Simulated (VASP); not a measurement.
# C (Fd-3m) in VASP: relaxation of cell and atoms with LDA

Aim: the relaxation of cell and atoms of C with LDA.

Program: VASP 6.6.1. These are calculated values, not measurements. Logs are shortened: lines on timing, memory, paths and dates and some standing lists are left out, and cuts for length are marked.

### 1 The cell of the first run

The structure is cubic, space group Fd-3m (No. 227). The conventional cell has a = 3.532 Å, b = 3.532 Å, c = 3.532 Å, α = 90.00°, β = 90.00°, γ = 90.00°. Within 2.0 Å of C (site symmetry -43m) lie 4 C at 1.53 Å.

### 2 Relaxation of cell and atoms, LDA

File INCAR:

```
PREC     = Accurate       # precision mode
ENCUT    = 600            # plane-wave cutoff, eV
EDIFF    = 1E-7           # SCF threshold, eV
ISMEAR   = 0              # smearing method
SIGMA    = 0.02           # smearing width, eV
LREAL    = F              # projectors in reciprocal space
LASPH    = T              # aspherical terms in the spheres
NELM     = 120            # most SCF steps
ALGO     = Normal         # electronic algorithm
ISIF     = 3              # what is computed and relaxed
LWAVE    = F              # write WAVECAR
LCHARG   = F              # write CHGCAR
IBRION   = 2              # ionic algorithm
NSW      = 100            # ionic steps
EDIFFG   = -0.002         # ionic threshold
GGA_COMPAT= F            
NELMIN   = 4
```

File KPOINTS:

```
Automatic mesh
0
Gamma
  12 12 12
```

File POSCAR:

```
C
1.0
    0.0000000000      1.7660493903      1.7660493903
    1.7660493903      0.0000000000      1.7660493903
    1.7660493903      1.7660493903      0.0000000000
C
2
Direct
    0.5000000000      0.5000000000      0.5000000000
    0.7500000000      0.7500000000      0.7500000000
```

Potentials or basis: VASP PAW LDA potentials, release 64 (C).

The run is started by

```bash
> cat potpaw_LDA.64/C/POTCAR > POTCAR
> mpirun -np 1 vasp_std > vasp.out
```

OUTCAR:

```text
PREC = Accurate
   ENCUT = 600
   EDIFF = 1E-7
   ISMEAR = 0
   LREAL = F
   LASPH = T
   NELM = 120
   ISIF = 3
   IBRION = 2
   NSW = 100
   EDIFFG = -0.002
   NELMIN = 4

 ion  position               nearest neighbor table
   1  0.500  0.500  0.500-   2 1.53   2 1.53   2 1.53   2 1.53
   2  0.750  0.750  0.750-   1 1.53   1 1.53   1 1.53   1 1.53

  LATTYP: Found a face centered cubic cell.
 ALAT       =     3.5320987806

  Lattice vectors:

 A1 = (   0.0000000000,   1.7660493903,   1.7660493903)
 A2 = (   1.7660493903,   0.0000000000,   1.7660493903)
 A3 = (   1.7660493903,   1.7660493903,   0.0000000000)

Analysis of symmetry for initial positions (statically):
=====================================================================
 Subroutine PRICEL returns:
 Original cell was already a primitive cell.

 Routine SETGRP: Setting up the symmetry group for a
 face centered cubic supercell.

 Subroutine GETGRP returns: Found 48 space group operations
 (whereof 24 operations were pure point group operations)
 out of a pool of 48 trial point group operations.

The static configuration has the point symmetry T_d .
 The point group associated with its full space group is O_h .

Analysis of symmetry for dynamics (positions and initial velocities):
=====================================================================
 Subroutine PRICEL returns:
 Original cell was already a primitive cell.

 Routine SETGRP: Setting up the symmetry group for a
 face centered cubic supercell.

 Subroutine GETGRP returns: Found 48 space group operations
 (whereof 24 operations were pure point group operations)
 out of a pool of 48 trial point group operations.

The dynamic configuration has the point symmetry T_d .
 The point group associated with its full space group is O_h .

 Subroutine INISYM returns: Found 48 space group operations
 (whereof 24 operations are pure point group operations),
 and found     1 'primitive' translations

----------------------------------------------------------------------------------------

                                     Primitive cell

  volume of cell :      11.0164

  direct lattice vectors                    reciprocal lattice vectors
     0.000000000  1.766049390  1.766049390    -0.283117790  0.283117790  0.283117790
     1.766049390  0.000000000  1.766049390     0.283117790 -0.283117790  0.283117790
     1.766049390  1.766049390  0.000000000     0.283117790  0.283117790 -0.283117790

  length of vectors
[... 93 lines left out ...]
   NELECT =       8.0000    total number of electrons
   NUPDOWN=      -1.0000    fix difference up-down
   EMIN   =  10.00;   EMAX   =-10.00  energy-range for DOS
   EFERMI =   0.00;   METHOD = LEGACY
   ISMEAR =     0;   SIGMA  =   0.02  broadening in eV -4-tet -1-fermi 0-gaus
   EFERMI_NEDOS =   21; number of points for ismear=-14 and -15
   IALGO  =     38    algorithm
   IMIX   =      4    mixing-type and parameters
     AMIX     =   0.40;   BMIX     =  1.00
     AMIX_MAG =   1.60;   BMIX_MAG =  1.00
  volume/ion in A,a.u.               =       5.51        37.17
  Fermi-wavevector in a.u.,A,eV,Ry     =   1.471495  2.780721 29.460642  2.165296
  Thomas-Fermi vector in A             =   2.586624
   LORBIT       =      0    0 simple, 1 ext, 2 COOP (PROOUT), +10 PAW based schemes
   GGA     = CA    functional components
   LHFCALC =     F    Hartree Fock is set to
   AEXX    =    0.0000 exact exchange contribution
   IVDW    =     0    specifies the selected vdW correction
   LEPSILON=     F    determine dielectric tensor
   LRPA    =     F    only Hartree local field effects (RPA)
 conjugate gradient relaxation of ions
 non-spin polarized calculation
 Gauss-broadening in eV      SIGMA  =   0.02
  energy-cutoff  :      600.00
  volume of cell :       11.02
 maximum number of plane-waves:       380
   NGX =  9   NGY =  9   NGZ =  9

--------------------------------------- Ionic step        1  -------------------------------------------

 number of electron       7.9999998 magnetization

 Free energy of the ion-electron system (eV)
  ---------------------------------------------------
  ext. energy  EPLUGINS =         0.00000000
  ---------------------------------------------------
  free energy    TOTEN  =       -20.25208817 eV

  energy without entropy =      -20.25208817  energy(sigma->0) =      -20.25208817

------------------------ aborting loop because EDIFF is reached ----------------------------------------

  FORCE on cell =-STRESS in cart. coord.  units (eV):
  Direction    XX          YY          ZZ          XY          YZ          ZX
  --------------------------------------------------------------------------------------
  -------------------------------------------------------------------------------------
  Total        0.0474556      0.0474556      0.0474556      0.0000000     -0.0000000     -0.0000000
  in kB        6.9017549      6.9017549      6.9017549      0.0000000     -0.0000000     -0.0000000
  external PRESSURE =       6.9017549 kB  Pullay stress =       0.0000000 kB
[... 59 lines left out ...]
--------------------------------------- Ionic step        3  -------------------------------------------

 number of electron       7.9999998 magnetization

 Free energy of the ion-electron system (eV)
  ---------------------------------------------------
  ext. energy  EPLUGINS =         0.00000000
  ---------------------------------------------------
  free energy    TOTEN  =       -20.25212337 eV

  energy without entropy =      -20.25212337  energy(sigma->0) =      -20.25212337

 E-fermi :  10.2343     XC(G=0): -13.6345

 val. band max:       10.1328221044   @ k =   0.0000   0.0000   0.0000
 cond. band min:      14.3257601439   @ k =   0.3333   0.3333   0.0000
 fundamental gap:      4.1929380395
 Fermi energy:        10.2342508040

 k-point     1 :       0.0000    0.0000    0.0000
  band No.  band energies     occupation
      1     -11.5589      2.00000
      2      10.1328      2.00000
      3      10.1328      2.00000
      4      10.1328      2.00000
      5      15.7540      0.00000
      6      15.7540      0.00000
      7      15.7540      0.00000
      8      24.3289      0.00000
[... 243 lines left out ...]
 k-point    24 :      -0.4167    0.1667    0.0000
  band No.  band energies     occupation
      1      -5.1746      2.00000
      2      -2.6335      2.00000
      3       4.5852      2.00000
      4       6.4586      2.00000
      5      17.7220      0.00000
      6      20.4589      0.00000
      7      21.7555      0.00000
      8      25.7089      0.00000

 [... further k-points ...]
[... 5 lines left out ...]
  --------------------------------------------------------------------------------------
  -------------------------------------------------------------------------------------
  Total        0.0001198      0.0001198      0.0001198      0.0000000     -0.0000000     -0.0000000
  in kB        0.0173983      0.0173983      0.0173983      0.0000000     -0.0000000     -0.0000000
  external PRESSURE =       0.0173983 kB  Pullay stress =       0.0000000 kB
[... 17 lines left out ...]
  FREE ENERGIE OF THE ION-ELECTRON SYSTEM (eV)
  ---------------------------------------------------
  free  energy   TOTEN  =       -20.2521233727 eV

  energy  without entropy=      -20.2521233727  energy(sigma->0) =      -20.25212337

 reached required accuracy - stopping structural energy minimisation
```

CONTCAR:

```text
C
   1.00000000000000
     0.0000000000000000    1.7669227429244747    1.7669227429244747
     1.7669227429244747    0.0000000000000000    1.7669227429244747
     1.7669227429244747    1.7669227429244747   -0.0000000000000000
  C
     2
Direct
     0.5000000000000000    0.5000000000000000    0.5000000000000000
     0.7500000000000000    0.7500000000000000    0.7500000000000000

  0.00000000E+00  0.00000000E+00  0.00000000E+00
  0.00000000E+00  0.00000000E+00  0.00000000E+00
```

Wall time 7.9 s (1 thread of Intel Xeon 8481C, shared host); peak memory 0.11 GiB.

What came out:

```yaml
Free_energy: -20.2521 eV
Relaxed_volume: 5.52 Å³/atom
Relaxed_cell: a = 2.499 Å, b = 2.499 Å, c = 2.499 Å, α = 60.00°, β = 60.00°, γ = 60.00°
Space_group_after_relaxing_to_0.1_Å: Fd-3m (No. 227)
Energy_gained_by_relaxing: 0.0 meV/atom
Ionic_steps: 3
Pressure_after_relaxing: 0.0 GPa
Band_gap_on_the_k_mesh: 4.19 eV (least direct gap 5.62 eV)
```

Final structure:
```yaml
crystal:
  lattice:
    - [0.00000, 1.76692, 1.76692]
    - [1.76692, 0.00000, 1.76692]
    - [1.76692, 1.76692, 0.00000]
  atoms:
    - { symbol: C, position: [0.50000, 0.50000, 0.50000] }
    - { symbol: C, position: [0.75000, 0.75000, 0.75000] }
```

A k mesh can miss the band edges. LDA gaps usually lie below the measured ones, often by a third to a half.
